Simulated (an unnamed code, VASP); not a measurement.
Two plane-wave programs on Li2Rh

INCAR

```
SYSTEM = Li2Rh
PREC = Accurate ; ENCUT = 520
EDIFF = 1E-6 ; ISMEAR = 0
SIGMA = 0.2 ; LREAL = .FALSE.
LASPH = .TRUE. ; NELM = 80
ALGO = Fast ; ISIF = 2
LWAVE = .FALSE. ; LCHARG = .FALSE.
GGA = PE ; NBANDS = 30
```

Contents of KPOINTS:

```
Automatic mesh
0
G
  8 6 4
  0 0 0
```

File POSCAR:

```
Li2Rh
1.0
    2.7225477159      0.0000000000      0.0000000000
    0.0000000000      4.7155909700      0.0000000000
    0.0000000000      0.0000000000      6.8815440621
Li Rh
4 2
Direct
    1.0000000000      0.3333333333      0.3008299752
    0.5000000000      0.8333333333      0.3008299752
    0.5000000000      0.1666666667      0.6991700248
    0.0000000000      0.6666666667      0.6991700248
    0.0000000000      0.0000000000      0.0000000000
    0.5000000000      0.5000000000      1.0000000000
```

Input for the unnamed code:

```yaml
crystal:
  lattice:
    - [2.7225477159, 0.0, 0.0]
    - [0.0, 4.71559097, 0.0]
    - [0.0, 0.0, 6.8815440621]
  atoms:
    - { symbol: Li, position: [1.0, 0.3333333333, 0.3008299752] }
    - { symbol: Li, position: [0.5, 0.8333333333, 0.3008299752] }
    - { symbol: Li, position: [0.5, 0.1666666667, 0.6991700248] }
    - { symbol: Li, position: [0.0, 0.6666666667, 0.6991700248] }
    - { symbol: Rh, position: [0.0, 0.0, 0.0] }
    - { symbol: Rh, position: [0.5, 0.5, 1.0] }
basis:
  ecutwfc: 420
kpoints:
  mp_grid: { grid: [8, 6, 4] }
hamiltonian:
  xc: pbe
scf:
  occupations: { method: gaussian, width: 0.2 }
  lower_state_search: "off"
output:
  forces: true
  stress: true
  eigenvalues: true
```

Alike in both runs: task single point; functional PBE; k mesh 8 × 6 × 4; occupations gaussian, width 0.2 eV; no spin polarisation.

|  | VASP | unnamed code |
| --- | --- | --- |
| version | VASP 6.6.1 | unnamed code |
| potentials or method | VASP PAW PBE potentials, release 64 (Li_sv, Rh_pv) | scalar-relativistic, plane waves, PAW |
| plane-wave cutoff (eV) | 520 | 420 |
| valence electrons in the cell | 42 | 46 |

```csv
,VASP,unnamed code,unnamed code less VASP
gap on the k mesh at the Fermi level (eV),none,none,-
rms of the force components (eV/Å),0.004,0.004,0.0000
```

Atom by atom the forces differ by 0.000 eV/Å (rms over components). A gap of «none» marks a metal or a gap that the smearing closes. VASP's potentials hold 42 valence electrons a cell and the unnamed code's 46, so a difference there can come from the potentials and not from the codes.

Noted on VASP's run: the cutoff is under 1.25 times that of the potentials, so the pressure is a little rough.

Run times:

- unnamed code: 7.6 s of wall time on 1 thread of an Intel Xeon Platinum 8488C (Sapphire Rapids), started by `dft run input.yaml --threads 1 --pin off --max-ram 2048MiB --backend cpu --events-out ev --progress --plain --runs-dir out`.

Each run was timed once on a host shared with other jobs, which can slow it. A time includes anything else that the run computed. The unnamed code was a development build.
